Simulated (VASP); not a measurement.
# AlN (F-43m) in VASP: a series of runs, part 2 of 2

VASP 6.6.1.

**3. Single point, LDA (strained cell)**

Contents of INCAR:

```
SYSTEM = AlN
PREC = Accurate
ENCUT = 600
EDIFF = 1E-6
ISMEAR = 0
SIGMA = 0.02
LREAL = .FALSE.
LASPH = .TRUE.
NELM = 120
ALGO = Normal
ISIF = 2
LWAVE = .FALSE.
LCHARG = .TRUE.
LELF = .TRUE.
LVHAR = .TRUE.
NBANDS = 11
GGA_COMPAT = .FALSE.
```

Contents of KPOINTS:

```
regular mesh
0
G
  8 8 8
  0 0 0
```

Contents of POSCAR:

```
AlN
1.0
    0.0000000000      2.1493314700      2.1493314700
    2.1493314700      0.0000000000      2.1493314700
    2.1493314700      2.1493314700      0.0000000000
Al N
1 1
Direct
    0.0000000000      0.0000000000      0.0000000000
    0.2500000000      0.2500000000      0.2500000000
```

Potentials or basis: VASP PAW LDA potentials, release 64 (Al, N).

Run with:

```console
cat potpaw_LDA.64/Al/POTCAR potpaw_LDA.64/N/POTCAR > POTCAR
mpirun -np 1 vasp_std > vasp.out
```

OUTCAR:

```text
SYSTEM = AlN
   PREC = Accurate
   ENCUT = 600
   EDIFF = 1E-6
   ISMEAR = 0
   LREAL = .FALSE.
   LASPH = .TRUE.
   NELM = 120
   ISIF = 2

 ion  position               nearest neighbor table
   1  0.000  0.000  0.000-   2 1.86   2 1.86   2 1.86   2 1.86
   2  0.250  0.250  0.250-   1 1.86   1 1.86   1 1.86   1 1.86

  LATTYP: Found a face centered cubic cell.
 ALAT       =     4.2986629400

  Lattice vectors:

 A1 = (   0.0000000000,   2.1493314700,   2.1493314700)
 A2 = (   2.1493314700,   0.0000000000,   2.1493314700)
 A3 = (   2.1493314700,   2.1493314700,   0.0000000000)

Analysis of symmetry for initial positions (statically):
=====================================================================
 Subroutine PRICEL returns:
 Original cell was already a primitive cell.

 Routine SETGRP: Setting up the symmetry group for a
 face centered cubic supercell.

 Subroutine GETGRP returns: Found 24 space group operations
 (whereof 24 operations were pure point group operations)
 out of a pool of 48 trial point group operations.

The static configuration has the point symmetry T_d .

Analysis of symmetry for dynamics (positions and initial velocities):
=====================================================================
 Subroutine PRICEL returns:
 Original cell was already a primitive cell.

 Routine SETGRP: Setting up the symmetry group for a
 face centered cubic supercell.

 Subroutine GETGRP returns: Found 24 space group operations
 (whereof 24 operations were pure point group operations)
 out of a pool of 48 trial point group operations.

The dynamic configuration has the point symmetry T_d .

 Subroutine INISYM returns: Found 24 space group operations
 (whereof 24 operations are pure point group operations),
 and found     1 'primitive' translations

----------------------------------------------------------------------------------------

                                     Primitive cell

  volume of cell :      19.8582

  direct lattice vectors                    reciprocal lattice vectors
     0.000000000  2.149331470  2.149331470    -0.232630475  0.232630475  0.232630475
     2.149331470  0.000000000  2.149331470     0.232630475 -0.232630475  0.232630475
     2.149331470  2.149331470  0.000000000     0.232630475  0.232630475 -0.232630475

  length of vectors
     3.039613715  3.039613715  3.039613715     0.402927801  0.402927801  0.402927801

  position of ions in fractional coordinates (direct lattice)
     0.000000000  0.000000000  0.000000000
     0.250000000  0.250000000  0.250000000

  ion indices of the primitive-cell ions
   primitive index   ion index
                 1           1
                 2           2

----------------------------------------------------------------------------------------

 KPOINTS: regular mesh

Automatic generation of k-mesh.
 Grid dimensions read from file:
 generate k-points for:    8    8    8

 Generating k-lattice:

  Cartesian coordinates                     Fractional coordinates (reciprocal lattice)
    -0.029078809  0.029078809  0.029078809     0.125000000  0.000000000  0.000000000
     0.029078809 -0.029078809  0.029078809     0.000000000  0.125000000  0.000000000
     0.029078809  0.029078809 -0.029078809     0.000000000  0.000000000  0.125000000

  Length of vectors
     0.050365975  0.050365975  0.050365975

  Shift w.r.t. Gamma in fractional coordinates (k-lattice)
     0.000000000  0.000000000  0.000000000

 Subroutine IBZKPT returns following result:
 ===========================================

 Found     29 irreducible k-points:

 Following reciprocal coordinates:
            Coordinates               Weight
  0.000000  0.000000  0.000000      1.000000
  0.125000  0.000000  0.000000      8.000000
  0.250000  0.000000  0.000000      8.000000
  0.375000  0.000000  0.000000      8.000000
  0.500000  0.000000  0.000000      4.000000
  0.125000  0.125000  0.000000      6.000000
[... 16 lines left out ...]
  0.500000  0.250000  0.125000     48.000000
 -0.375000  0.250000  0.125000     24.000000
 [... further k-points ...]
   k-points           NKPTS =     29   k-points in BZ     NKDIM =     29   number of bands    NBANDS=     11
   number of dos      NEDOS =    301   number of ions     NIONS =      2
   total plane-waves  NPLWV =  13824
   dimension x,y,z NGX =    24 NGY =   24 NGZ =   24
   dimension x,y,z NGXF=    48 NGYF=   48 NGZF=   48
   ions per type =               1   1
   NGX,Y,Z   is equivalent  to a cutoff of  13.13, 13.13, 13.13 a.u.
   NGXF,Y,Z  is equivalent  to a cutoff of  26.25, 26.25, 26.25 a.u.
 SYSTEM =  AlN
   PREC   = accura    normal or accurate (medium, high low for compatibility)
   ISTART =      0    job   : 0-new  1-cont  2-samecut
   ICHARG =      2    charge: 1-file 2-atom 10-const
   ISPIN  =      1    spin polarized calculation?
   LNONCOLLINEAR =      F non collinear calculations
   LSORBIT =      F    spin-orbit coupling
   LASPH  =      T    aspherical Exc in radial PAW
   ENCUT  =  600.0 eV  44.10 Ry    6.64 a.u.   6.07  6.07  6.07*2*pi/ulx,y,z
   NELM   =    120;   NELMIN=  2; NELMDL= -5     # of ELM steps
   EDIFF  = 0.1E-05   stopping-criterion for ELM
   LREAL  =      F    real-space projection
   EDIFFG = 0.1E-04   stopping-criterion for IOM
   NSW    =      0    number of steps for IOM
   IBRION =     -1    ionic relax: 0-MD 1-quasi-New 2-CG
   NFREE  =      0    steps in history (QN), initial steepest desc. (CG)
   ISIF   =      2    stress and relaxation
   ISYM   =      2    0-nonsym 1-usesym 2-fastsym
   POTIM  = 0.5000    time-step for ionic-motion
   TEBEG  =    0.0;   TEEND  =   0.0 temperature during run
   PSTRESS=    0.0 pullay stress
   NELECT =       8.0000    total number of electrons
   NUPDOWN=      -1.0000    fix difference up-down
   EMIN   =  10.00;   EMAX   =-10.00  energy-range for DOS
   EFERMI =   0.00;   METHOD = LEGACY
   ISMEAR =     0;   SIGMA  =   0.02  broadening in eV -4-tet -1-fermi 0-gaus
   EFERMI_NEDOS =   21; number of points for ismear=-14 and -15
   IALGO  =     38    algorithm
   IMIX   =      4    mixing-type and parameters
     AMIX     =   0.40;   BMIX     =  1.00
     AMIX_MAG =   1.60;   BMIX_MAG =  1.00
  volume/ion in A,a.u.               =       9.93        67.00
  Fermi-wavevector in a.u.,A,eV,Ry     =   1.209089  2.284846 19.890290  1.461895
  Thomas-Fermi vector in A             =   2.344677
   LORBIT       =      0    0 simple, 1 ext, 2 COOP (PROOUT), +10 PAW based schemes
   GGA     = CA    functional components
   LHFCALC =     F    Hartree Fock is set to
   AEXX    =    0.0000 exact exchange contribution
   IVDW    =     0    specifies the selected vdW correction
   LEPSILON=     F    determine dielectric tensor
   LRPA    =     F    only Hartree local field effects (RPA)
 non-spin polarized calculation
 Gauss-broadening in eV      SIGMA  =   0.02
  energy-cutoff  :      600.00
  volume of cell :       19.86
 maximum number of plane-waves:       684
   NGX = 13   NGY = 13   NGZ = 13

 number of electron       7.9999999 magnetization

 Free energy of the ion-electron system (eV)
  ---------------------------------------------------
  ext. energy  EPLUGINS =         0.00000000
  ---------------------------------------------------
  free energy    TOTEN  =       -16.36040026 eV

  energy without entropy =      -16.36040026  energy(sigma->0) =      -16.36040026

 E-fermi :   6.2863     XC(G=0): -11.4770

 val. band max:        6.1712590391   @ k =   0.0000   0.0000   0.0000
 cond. band min:       9.4138540393   @ k =   0.5000   0.5000   0.0000
 fundamental gap:      3.2425950002
 Fermi energy:         6.2863192119

 k-point     1 :       0.0000    0.0000    0.0000
  band No.  band energies     occupation
      1      -8.9377      2.00000
      2       6.1713      2.00000
      3       6.1713      2.00000
      4       6.1713      2.00000
      5      10.8406      0.00000
      6      18.9818      0.00000
      7      18.9818      0.00000
      8      18.9818      0.00000
      9      24.0774      0.00000
     10      24.0774      0.00000
     11      25.5579      0.00000
[... 309 lines left out ...]
 k-point    24 :      -0.3750    0.2500    0.1250
  band No.  band energies     occupation
      1      -6.3145      2.00000
      2       0.8024      2.00000
      3       3.8670      2.00000
      4       5.0089      2.00000
      5      13.3180      0.00000
      6      15.7190      0.00000
      7      18.6261      0.00000
      8      19.1159      0.00000
      9      23.7233      0.00000
     10      25.2640      0.00000
     11      28.6713      0.00000

 [... further k-points ...]

------------------------ aborting loop because EDIFF is reached ----------------------------------------

  FORCE on cell =-STRESS in cart. coord.  units (eV):
  Direction    XX          YY          ZZ          XY          YZ          ZX
  --------------------------------------------------------------------------------------
  -------------------------------------------------------------------------------------
  Total        0.9183931      0.9183931      0.9183931     -0.0000000     -0.0000000     -0.0000000
  in kB       74.0967212     74.0967212     74.0967212     -0.0000000     -0.0000000     -0.0000000
  external PRESSURE =      74.0967212 kB  Pullay stress =       0.0000000 kB

 VOLUME and BASIS-vectors are now :
 -----------------------------------------------------------------------------
  energy-cutoff  :      600.00
  volume of cell :       19.86
      direct lattice vectors                 reciprocal lattice vectors
     0.000000000  2.149331470  2.149331470    -0.232630475  0.232630475  0.232630475
     2.149331470  0.000000000  2.149331470     0.232630475 -0.232630475  0.232630475
     2.149331470  2.149331470  0.000000000     0.232630475  0.232630475 -0.232630475

 POSITION                                       TOTAL-FORCE (eV/Angst)
 -----------------------------------------------------------------------------------
      0.00000      0.00000      0.00000         0.000000      0.000000      0.000000
      1.07467      1.07467      1.07467        -0.000000     -0.000000     -0.000000
 -----------------------------------------------------------------------------------
    total drift:                               -0.000000     -0.000000     -0.000000

  FREE ENERGIE OF THE ION-ELECTRON SYSTEM (eV)
  ---------------------------------------------------
  free  energy   TOTEN  =       -16.3604002554 eV

  energy  without entropy=      -16.3604002554  energy(sigma->0) =      -16.36040026
```

stdout:

```text
POSCAR found type information on POSCAR AlN
 POSCAR found :  2 types and       2 ions
 scaLAPACK will be used
 LDA part: xc-table for (Slater(with rela. corr.)+CA(PZ))
 , standard interpolation
 POSCAR, INCAR and KPOINTS ok, starting setup
 FFT: planning ... GRIDC
 FFT: planning ... GRID_SOFT
 FFT: planning ... GRID
 WAVECAR not read
 entering main loop
```

Wall time 5.4 s (1 thread of Intel Xeon 8481C, shared host); peak memory 0.12 GiB.

Results:

- Free energy: -16.3604 eV
- Pressure: 7.4 GPa
- Band gap on the k mesh: 3.24 eV (least direct gap 4.67 eV)

Caveat: the cell differs from its parent crystal (strained cell); the cell stands under pressure. A k mesh can miss the band edges.
